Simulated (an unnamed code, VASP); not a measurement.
# TiH5: VASP beside the unnamed code

```
Ti H
1.0
     3.60210    0.00000    0.00000
    -1.80105    3.11951    0.00000
     0.00000    0.00000    4.88967
Ti H
1 5
Direct
  0.00000 0.00000 0.50000
  0.66667 0.33333 0.79599
  0.00000 0.00000 0.00000
  0.66667 0.33333 0.20401
  0.33333 0.66667 0.20401
  0.33333 0.66667 0.79599
```

Change from the starting cell: species swapped into the BaSn5 type (P6/mmm, No. 191).

Alike in both runs: task relaxation of cell and atoms; functional PBE; k mesh 5 × 5 × 3; occupations gaussian, width 0.2 eV; no spin polarisation.

```csv
,VASP,unnamed code
version,VASP 6.6.1,unnamed code
potentials or method,"VASP PAW PBE potentials, release 64 (Ti_sv, H), cutoff 500 eV","scalar-relativistic, plane waves, PAW"
valence electrons in the cell,17,17
```

|  | VASP | unnamed code | unnamed code less VASP |
| --- | --- | --- | --- |
| gap on the k mesh at the Fermi level, each at its own relaxed structure (eV) | none | none | - |
| relaxed volume (Å³/atom) | 5.10 | 5.09 | -0.006 |
| relaxed cell length with the largest relative difference (Å) | 3.925 | 3.934 | +0.0089 |

A gap of «none» marks a metal or a gap that the smearing closes.

The k mesh is coarse, so the values compare programs but aren't converged. Noted on VASP's run: the volume moved by over 15 %.

Time and hardware:

- unnamed code: 8.2 s of wall time on 1 thread of an Intel Xeon Platinum 8259CL (Skylake/Cascade Lake), started by `dft run input.yaml --threads 1 --pin off --max-ram 2560MiB --backend cpu --events-out ev --progress --plain --runs-dir out`.

Each run was timed once on a host shared with other jobs, which can slow it. The unnamed code's time covers its whole relaxation, of 9 steps. The unnamed code was a development build. These times show the scale of the cost.
